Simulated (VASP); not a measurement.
System: BAs, a slab with vacuum.

```
CELL_PARAMETERS angstrom
3.36201 0.00000 0.00000
-1.68101 2.91159 0.00000
0.00000 0.00000 15.00000
ATOMIC_POSITIONS crystal
B 0.33333 0.66667 0.50000
As 0.66667 0.33333 0.50000
```

Base run:

| Property | Result |
| --- | --- |
| Program | VASP 6.6.1 |
| Functional | HSE06 |
| Potentials or basis | VASP PAW PBE potentials, release 64 (B, As) |
| Cutoff | 420 eV |
| k mesh | 9 × 9 × 1 |
| Occupations | fermi-dirac, width 0.05 eV |
| Spin | no spin polarisation |

Its results: band gap on the k mesh 1.15 eV.

Question: The run is repeated on the same cell with these changes: functional from HSE06 to r2SCAN; cutoff from 420 eV to 460 eV. What comes out?

Answer: Band gap on the k mesh 0.98 eV.

Caveats: there is no dipole correction, which matters where the two faces differ.

A k mesh can miss the band edges.

Wall times with 2 atoms in the input: r2SCAN single point, 90 s; HSE06 single point, 6.9 min. They ran on one MPI rank of Intel Xeon (Emerald Rapids). The times give a sense of scale, and aren't a controlled comparison. The hosts were shared with other jobs, which can slow a run.
